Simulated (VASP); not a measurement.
# N (Pa-3) in VASP: settings compared

The runs below take N through single point, with PBE, LDA, PBEsol.

All numbers are computed with VASP 6.6.1; they aren't measurements. Logs are shortened: lines on timing, memory, paths and dates and some standing lists are left out, and cuts for length are marked.

### Step 1. The cell of the first run

The structure is cubic, space group Pa-3 (No. 205). The conventional cell has a = 5.561 Å, b = 5.561 Å, c = 5.561 Å, α = 90.00°, β = 90.00°, γ = 90.00°. N (site symmetry 3) has 1 N at 1.11 Å within 1.5 Å.

### Step 2. Single point, PBE

Contents of INCAR:

```
SYSTEM = N
ALGO = Normal
EDIFF = 1E-6
ENCUT = 1330
GGA = PE
GGA_COMPAT = .FALSE.
ISIF = 2
ISMEAR = -1
LASPH = .TRUE.
LCHARG = .FALSE.
LREAL = .FALSE.
LWAVE = .FALSE.
NBANDS = 30
NELM = 120
PREC = Accurate
SIGMA = 0.05
```

Contents of KPOINTS:

```
k-points
0
G
  5 5 5
  0 0 0
```

Contents of POSCAR:

```
N
1.0
    5.5605176600      0.0000000000      0.0000000000
    0.0000000000      5.5605176600      0.0000000000
    0.0000000000      0.0000000000      5.5605176600
N
8
Direct
    0.0573973300      0.4426026700      0.5573973300
    0.4426026700      0.5573973300      0.0573973300
    0.5573973300      0.0573973300      0.4426026700
    0.9426026700      0.9426026700      0.9426026700
    0.9426026700      0.5573973300      0.4426026700
    0.5573973300      0.4426026700      0.9426026700
    0.4426026700      0.9426026700      0.5573973300
    0.0573973300      0.0573973300      0.0573973300
```

Potentials or basis: VASP PAW PBE potentials, release 64 (N_h).

Command:

```
$ cat potpaw_PBE.64/N_h/POTCAR > POTCAR
$ mpirun -np 1 vasp_std > vasp.out
```

OUTCAR:

```text
SYSTEM = N
   EDIFF = 1E-6
   ENCUT = 1330
   GGA = PE
   ISIF = 2
   ISMEAR = -1
   LASPH = .TRUE.
   LREAL = .FALSE.
   NELM = 120
   PREC = Accurate

 ion  position               nearest neighbor table
   1  0.057  0.443  0.557-   5 1.11
   2  0.443  0.557  0.057-   6 1.11
   3  0.557  0.057  0.443-   7 1.11
   4  0.943  0.943  0.943-   8 1.11
   5  0.943  0.557  0.443-   1 1.11
   6  0.557  0.443  0.943-   2 1.11
   7  0.443  0.943  0.557-   3 1.11
   8  0.057  0.057  0.057-   4 1.11

  LATTYP: Found a simple cubic cell.
 ALAT       =     5.5605176600

  Lattice vectors:

 A1 = (   5.5605176600,   0.0000000000,   0.0000000000)
 A2 = (   0.0000000000,   5.5605176600,   0.0000000000)
 A3 = (   0.0000000000,   0.0000000000,   5.5605176600)

Analysis of symmetry for initial positions (statically):
=====================================================================
 Subroutine PRICEL returns:
 Original cell was already a primitive cell.

 Routine SETGRP: Setting up the symmetry group for a
 simple cubic supercell.

 Subroutine GETGRP returns: Found 24 space group operations
 (whereof  6 operations were pure point group operations)
 out of a pool of 48 trial point group operations.

The static configuration has the point symmetry S_6 .
 The point group associated with its full space group is T_h .

Analysis of symmetry for dynamics (positions and initial velocities):
=====================================================================
 Subroutine PRICEL returns:
 Original cell was already a primitive cell.

 Routine SETGRP: Setting up the symmetry group for a
 simple cubic supercell.

 Subroutine GETGRP returns: Found 24 space group operations
 (whereof  6 operations were pure point group operations)
 out of a pool of 48 trial point group operations.

The dynamic configuration has the point symmetry S_6 .
 The point group associated with its full space group is T_h .

 Subroutine INISYM returns: Found 24 space group operations
 (whereof  6 operations are pure point group operations),
 and found     1 'primitive' translations

----------------------------------------------------------------------------------------

                                     Primitive cell

  volume of cell :     171.9276

  direct lattice vectors                    reciprocal lattice vectors
     5.560517660  0.000000000  0.000000000     0.179839371  0.000000000  0.000000000
     0.000000000  5.560517660  0.000000000     0.000000000  0.179839371  0.000000000
     0.000000000  0.000000000  5.560517660     0.000000000  0.000000000  0.179839371

  length of vectors
     5.560517660  5.560517660  5.560517660     0.179839371  0.179839371  0.179839371

  position of ions in fractional coordinates (direct lattice)
     0.057397330  0.442602670  0.557397330
     0.442602670  0.557397330  0.057397330
     0.557397330  0.057397330  0.442602670
     0.942602670  0.942602670  0.942602670
     0.942602670  0.557397330  0.442602670
     0.557397330  0.442602670  0.942602670
     0.442602670  0.942602670  0.557397330
     0.057397330  0.057397330  0.057397330

  ion indices of the primitive-cell ions
   primitive index   ion index
                 1           1
                 2           2
                 3           3
                 4           4
                 5           5
                 6           6
                 7           7
                 8           8

----------------------------------------------------------------------------------------

 KPOINTS: k-points

Automatic generation of k-mesh.
 Grid dimensions read from file:
 generate k-points for:    5    5    5

 Generating k-lattice:

  Cartesian coordinates                     Fractional coordinates (reciprocal lattice)
     0.035967874  0.000000000  0.000000000     0.200000000  0.000000000  0.000000000
     0.000000000  0.035967874  0.000000000     0.000000000  0.200000000  0.000000000
     0.000000000  0.000000000  0.035967874     0.000000000  0.000000000  0.200000000

  Length of vectors
     0.035967874  0.035967874  0.035967874

  Shift w.r.t. Gamma in fractional coordinates (k-lattice)
     0.000000000  0.000000000  0.000000000

 Subroutine IBZKPT returns following result:
 ===========================================

 Found     11 irreducible k-points:

 Following reciprocal coordinates:
            Coordinates               Weight
  0.000000  0.000000  0.000000      1.000000
  0.200000  0.000000  0.000000      6.000000
  0.400000  0.000000  0.000000      6.000000
  0.200000  0.200000  0.000000     12.000000
  0.400000  0.200000  0.000000     12.000000
 -0.200000  0.400000  0.000000     12.000000
  0.400000  0.400000  0.000000     12.000000
  0.200000  0.200000  0.200000      8.000000
  0.400000  0.200000  0.200000     24.000000
  0.400000  0.400000  0.200000     24.000000
  0.400000  0.400000  0.400000      8.000000
   k-points           NKPTS =     11   k-points in BZ     NKDIM =     11   number of bands    NBANDS=     30
   number of dos      NEDOS =    301   number of ions     NIONS =      8
   total plane-waves  NPLWV = 343000
   dimension x,y,z NGX =    70 NGY =   70 NGZ =   70
   dimension x,y,z NGXF=   140 NGYF=  140 NGZF=  140
   ions per type =               8
   NGX,Y,Z   is equivalent  to a cutoff of  20.93, 20.93, 20.93 a.u.
   NGXF,Y,Z  is equivalent  to a cutoff of  41.86, 41.86, 41.86 a.u.
 SYSTEM =  N
   PREC   = accura    normal or accurate (medium, high low for compatibility)
   ISTART =      0    job   : 0-new  1-cont  2-samecut
   ICHARG =      2    charge: 1-file 2-atom 10-const
   ISPIN  =      1    spin polarized calculation?
   LNONCOLLINEAR =      F non collinear calculations
   LSORBIT =      F    spin-orbit coupling
   LASPH  =      T    aspherical Exc in radial PAW
   ENCUT  = 1330.0 eV  97.75 Ry    9.89 a.u.  16.53 16.53 16.53*2*pi/ulx,y,z
   NELM   =    120;   NELMIN=  2; NELMDL= -5     # of ELM steps
   EDIFF  = 0.1E-05   stopping-criterion for ELM
   LREAL  =      F    real-space projection
   EDIFFG = 0.1E-04   stopping-criterion for IOM
   NSW    =      0    number of steps for IOM
   IBRION =     -1    ionic relax: 0-MD 1-quasi-New 2-CG
   NFREE  =      0    steps in history (QN), initial steepest desc. (CG)
   ISIF   =      2    stress and relaxation
   ISYM   =      2    0-nonsym 1-usesym 2-fastsym
   POTIM  = 0.5000    time-step for ionic-motion
   TEBEG  =    0.0;   TEEND  =   0.0 temperature during run
   PSTRESS=    0.0 pullay stress
   NELECT =      40.0000    total number of electrons
   NUPDOWN=      -1.0000    fix difference up-down
   EMIN   =  10.00;   EMAX   =-10.00  energy-range for DOS
   EFERMI =   0.00;   METHOD = LEGACY
   ISMEAR =    -1;   SIGMA  =   0.05  broadening in eV -4-tet -1-fermi 0-gaus
   EFERMI_NEDOS =   21; number of points for ismear=-14 and -15
   IALGO  =     38    algorithm
   IMIX   =      4    mixing-type and parameters
     AMIX     =   0.40;   BMIX     =  1.00
     AMIX_MAG =   1.60;   BMIX_MAG =  1.00
  volume/ion in A,a.u.               =      21.49       145.03
  Fermi-wavevector in a.u.,A,eV,Ry     =   1.006884  1.902736 13.793806  1.013816
  Thomas-Fermi vector in A             =   2.139655
   LORBIT       =      0    0 simple, 1 ext, 2 COOP (PROOUT), +10 PAW based schemes
   GGA     = PE    functional components
   LHFCALC =     F    Hartree Fock is set to
   AEXX    =    0.0000 exact exchange contribution
   IVDW    =     0    specifies the selected vdW correction
   LEPSILON=     F    determine dielectric tensor
   LRPA    =     F    only Hartree local field effects (RPA)
 non-spin polarized calculation
  energy-cutoff  :     1330.00
  volume of cell :      171.93
 maximum number of plane-waves:     18958
 NGX is ok and might be reduce to    70

 number of electron      40.0000000 magnetization

 Free energy of the ion-electron system (eV)
  ---------------------------------------------------
  ext. energy  EPLUGINS =         0.00000000
  ---------------------------------------------------
  free energy    TOTEN  =       -67.29289148 eV

  energy without entropy =      -67.29289148  energy(sigma->0) =      -67.29289148

 E-fermi :  -4.7763     XC(G=0):  -6.6370

 val. band max:       -6.0385743470   @ k =   0.4000   0.0000   0.0000
 cond. band min:       1.2500399744   @ k =   0.0000   0.0000   0.0000
 fundamental gap:      7.2886143215
 Fermi energy:        -4.7763468445

 k-point     1 :       0.0000    0.0000    0.0000
  band No.  band energies     occupation
      1     -24.1860      2.00000
      2     -24.1183      2.00000
      3     -24.1183      2.00000
      4     -24.1183      2.00000
      5      -9.6680      2.00000
      6      -9.6680      2.00000
[... 22 lines left out ...]
     29       5.3302      0.00000
     30       8.2172      0.00000

 k-point     2 :       0.2000    0.0000    0.0000
  band No.  band energies     occupation
      1     -24.1795      2.00000
      2     -24.1248      2.00000
      3     -24.1183      2.00000
      4     -24.1183      2.00000
      5      -9.6632      2.00000
      6      -9.6617      2.00000
[... 22 lines left out ...]
     29       5.4078      0.00000
     30       7.3542      0.00000

 k-point     3 :       0.4000    0.0000    0.0000
  band No.  band energies     occupation
      1     -24.1626      2.00000
      2     -24.1417      2.00000
      3     -24.1182      2.00000
      4     -24.1182      2.00000
      5      -9.6540      2.00000
      6      -9.6525      2.00000
[... 22 lines left out ...]
     29       5.7303      0.00000
     30       6.3939      0.00000

 k-point     4 :       0.2000    0.2000    0.0000
  band No.  band energies     occupation
      1     -24.1736      2.00000
      2     -24.1241      2.00000
      3     -24.1241      2.00000
      4     -24.1188      2.00000
      5      -9.6613      2.00000
      6      -9.6488      2.00000
[... 22 lines left out ...]
     29       5.4879      0.00000
     30       7.3649      0.00000

 k-point     5 :       0.4000    0.2000    0.0000
  band No.  band energies     occupation
      1     -24.1583      2.00000
      2     -24.1394      2.00000
      3     -24.1223      2.00000
      4     -24.1203      2.00000
      5      -9.6520      2.00000
      6      -9.6485      2.00000
[... 22 lines left out ...]
     29       5.8085      0.00000
     30       6.4525      0.00000

 k-point     6 :      -0.2000    0.4000    0.0000
  band No.  band energies     occupation
      1     -24.1583      2.00000
      2     -24.1394      2.00000
      3     -24.1223      2.00000
      4     -24.1203      2.00000
      5      -9.6538      2.00000
      6      -9.6446      2.00000
[... 22 lines left out ...]
     29       5.8074      0.00000
     30       6.4518      0.00000

 k-point     7 :       0.4000    0.4000    0.0000
  band No.  band energies     occupation
      1     -24.1471      2.00000
      2     -24.1334      2.00000
      3     -24.1334      2.00000
      4     -24.1261      2.00000
      5      -9.6447      2.00000
      6      -9.6287      2.00000
[... 22 lines left out ...]
     29       6.0974      0.00000
     30       6.6722      0.00000

 k-point     8 :       0.2000    0.2000    0.2000
  band No.  band energies     occupation
      1     -24.1684      2.00000
      2     -24.1240      2.00000
      3     -24.1240      2.00000
      4     -24.1240      2.00000
      5      -9.6546      2.00000
      6      -9.6546      2.00000
[... 22 lines left out ...]
     29       5.5718      0.00000
     30       7.2769      0.00000

 k-point     9 :       0.4000    0.2000    0.2000
  band No.  band energies     occupation
      1     -24.1546      2.00000
      2     -24.1377      2.00000
      3     -24.1239      2.00000
      4     -24.1239      2.00000
      5      -9.6542      2.00000
      6      -9.6487      2.00000
[... 22 lines left out ...]
     29       5.8928      0.00000
     30       6.5152      0.00000

 k-point    10 :       0.4000    0.4000    0.2000
  band No.  band energies     occupation
      1     -24.1450      2.00000
      2     -24.1333      2.00000
      3     -24.1333      2.00000
      4     -24.1280      2.00000
      5      -9.6530      2.00000
      6      -9.6436      2.00000
[... 22 lines left out ...]
     29       6.1926      0.00000
     30       6.7297      0.00000

 k-point    11 :       0.4000    0.4000    0.4000
  band No.  band energies     occupation
      1     -24.1397      2.00000
      2     -24.1332      2.00000
      3     -24.1332      2.00000
      4     -24.1332      2.00000
      5      -9.6615      2.00000
      6      -9.6615      2.00000
[... 22 lines left out ...]
     29       6.4890      0.00000
     30       6.8819      0.00000

------------------------ aborting loop because EDIFF is reached ----------------------------------------

  FORCE on cell =-STRESS in cart. coord.  units (eV):
  Direction    XX          YY          ZZ          XY          YZ          ZX
  --------------------------------------------------------------------------------------
  -------------------------------------------------------------------------------------
  Total       -0.1263611     -0.1263611     -0.1263611     -0.0000000      0.0000000     -0.0000000
  in kB       -1.1775469     -1.1775469     -1.1775469     -0.0000000      0.0000000     -0.0000000
  external PRESSURE =      -1.1775469 kB  Pullay stress =       0.0000000 kB

 VOLUME and BASIS-vectors are now :
 -----------------------------------------------------------------------------
  energy-cutoff  :     1330.00
  volume of cell :      171.93
      direct lattice vectors                 reciprocal lattice vectors
     5.560517660  0.000000000  0.000000000     0.179839371  0.000000000  0.000000000
     0.000000000  5.560517660  0.000000000     0.000000000  0.179839371  0.000000000
     0.000000000  0.000000000  5.560517660     0.000000000  0.000000000  0.179839371

 POSITION                                       TOTAL-FORCE (eV/Angst)
 -----------------------------------------------------------------------------------
      0.31916      2.46110      3.09942        -0.323521      0.323521     -0.323521
      2.46110      3.09942      0.31916         0.323521     -0.323521     -0.323521
      3.09942      0.31916      2.46110        -0.323521     -0.323521      0.323521
      5.24136      5.24136      5.24136         0.323521      0.323521      0.323521
      5.24136      3.09942      2.46110         0.323521     -0.323521      0.323521
      3.09942      2.46110      5.24136        -0.323521      0.323521      0.323521
      2.46110      5.24136      3.09942         0.323521      0.323521     -0.323521
      0.31916      0.31916      0.31916        -0.323521     -0.323521     -0.323521
 -----------------------------------------------------------------------------------
    total drift:                               -0.000000      0.000000      0.000000

  FREE ENERGIE OF THE ION-ELECTRON SYSTEM (eV)
  ---------------------------------------------------
  free  energy   TOTEN  =       -67.2928914754 eV

  energy  without entropy=      -67.2928914754  energy(sigma->0) =      -67.29289148
```

It took 1.8 min on 1 thread of Intel Xeon 6975P-C (Granite Rapids), shared host; peak memory 0.74 GiB.

Results:

```yaml
Free_energy: -67.2929 eV
Pressure: -0.1 GPa
Largest_force: 0.560 eV/Å
Band_gap_on_the_k_mesh: 7.29 eV (least direct gap 7.32 eV)
```

Forces in eV/Å, atoms in the order of the input:
```
N   -0.324  0.324 -0.324
N    0.324 -0.324 -0.324
N   -0.324 -0.324  0.324
N    0.324  0.324  0.324
N    0.324 -0.324  0.324
N   -0.324  0.324  0.324
N    0.324  0.324 -0.324
N   -0.324 -0.324 -0.324
```

Caveat: this functional lacks dispersion, which holds the molecules together, so the pressure and a relaxed volume are unreliable; an odd mesh through Γ misses points on the zone boundary, where band edges can lie.

### Step 3. Single point, PBE

Contents of INCAR:

```
ALGO     = Normal         # electronic algorithm
EDIFF    = 1E-6           # SCF threshold, eV
ENCUT    = 1330           # plane-wave cutoff, eV
GGA      = PE             # functional
GGA_COMPAT= F            
ISIF     = 2              # what is computed and relaxed
ISMEAR   = -1             # smearing method
LASPH    = T              # aspherical terms in the spheres
LCHARG   = F              # write CHGCAR
LREAL    = F              # projectors in reciprocal space
LWAVE    = F              # write WAVECAR
NBANDS   = 30             # bands
NELM     = 120            # most SCF steps
PREC     = Accurate       # precision mode
SIGMA    = 0.05           # smearing width, eV
```

Contents of KPOINTS:

```
k-points
0
Gamma
  5 5 5
```

POSCAR is that of step 2.

Potentials or basis: VASP PAW PBE potentials, release 64 (N_h).

Command:

```
$ cat potpaw_PBE.64/N_h/POTCAR > POTCAR
$ mpirun -np 1 vasp_std > vasp.out
```

It took 1.8 min on 1 thread of Intel Xeon 6975P-C (Granite Rapids), shared host; peak memory 0.74 GiB.

Results (log left out):

```
Free energy            : -67.2929 eV
Pressure               : -0.1 GPa
Largest force          : 0.560 eV/Å
Band gap on the k mesh : 7.29 eV (least direct gap 7.32 eV)
```

Forces in eV/Å, atoms in the order of the input:
```
N   -0.324  0.324 -0.324
N    0.324 -0.324 -0.324
N   -0.324 -0.324  0.324
N    0.324  0.324  0.324
N    0.324 -0.324  0.324
N   -0.324  0.324  0.324
N    0.324  0.324 -0.324
N   -0.324 -0.324 -0.324
```

Levels at points of the mesh, in eV from the valence-band top:
| k point | band 16 | band 17 | band 18 | band 19 | band 20 | band 21 | band 22 | band 23 | band 24 | band 25 |
| --- | --- | --- | --- | --- | --- | --- | --- | --- | --- | --- |
| (0.00, 0.00, 0.00) | -1.29 | -0.96 | -0.03 | -0.03 | -0.03 | 7.29 | 7.29 | 7.29 | 8.20 | 8.20 |

Caveat: this functional lacks dispersion, which holds the molecules together, so the pressure and a relaxed volume are unreliable; an odd mesh through Γ misses points on the zone boundary, where band edges can lie.

(Part 1 of 2 ends here.)
